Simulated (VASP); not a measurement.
Set up this calculation in VASP 6.6.1, as the native input.

```
Task                   : single point
Functional             : PBE
Potentials or basis    : VASP PAW PBE potentials, release 64 (Hf_pv, Si, B)
Cutoff                 : 500 eV
k mesh                 : 5 × 5 × 3
Occupations            : gaussian, width 0.2 eV
Spin                   : no spin polarisation
Dipole correction      : no
Further INCAR settings : ALGO = Normal; EDIFF = 1e-06; NBANDS = 24
```

The structure of HfSi2B4 lies in POSCAR:

```
HfSi2B4
1.0
    4.5554222560      0.0000000033      0.0000000000
   -2.2777111308      3.9451113970      0.0000000000
    0.0000000000      0.0000000000      8.8401600079
Hf Si B
1 2 4
Direct
    0.0000000000      0.0000000000      0.0000000000
    0.0000000000      0.0000000000      0.7108395938
    0.0000000000      0.0000000000      0.2891604062
    0.5000000000      0.0000000000      0.0000000000
    0.0000000000      0.5000000000      0.0000000000
    0.5000000000      0.5000000000      0.0000000000
    0.0000000000      0.0000000000      0.5000000000
```

The cell was generated, and may not be a known phase.

These files were run (other wordings do the same):

INCAR

```
SYSTEM = HfSi2B4
PREC     = Accurate       ! precision mode
ENCUT    = 500            ! plane-wave cutoff, eV
EDIFF    = 1E-6           ! SCF threshold, eV
ISMEAR   = 0              ! smearing method
SIGMA    = 0.2            ! smearing width, eV
LREAL    = .FALSE.        ! projectors in reciprocal space
LASPH    = .TRUE.         ! aspherical terms in the spheres
NELM     = 120            ! most SCF steps
ALGO     = Normal         ! electronic algorithm
ISIF     = 2              ! what is computed and relaxed
LWAVE    = .FALSE.        ! write WAVECAR
LCHARG   = .FALSE.        ! write CHGCAR
GGA      = PE             ! functional
NBANDS   = 24             ! bands
GGA_COMPAT= .FALSE.
```

KPOINTS

```
regular mesh
0
G
  5 5 3
  0 0 0
```

Potentials or basis: VASP PAW PBE potentials, release 64 (Hf_pv, Si, B).

Run with:

```console
$ cat potpaw_PBE.64/Hf_pv/POTCAR potpaw_PBE.64/Si/POTCAR potpaw_PBE.64/B/POTCAR > POTCAR
$ mpirun -np 1 vasp_std > vasp.out
```

It gave:

```json
{"Pressure": "0.6 GPa", "Largest force": "0.087 eV/Å", "Band gap on the k mesh": "zero (bands 15 and 16 overlap by 0.86 eV)"}
```

Caveat: spin-orbit coupling is left out, which moves the levels of the heavy elements.

Run time: 62 s on 1 thread of Intel Xeon 8481C (shared host), peak memory 0.27 GiB.
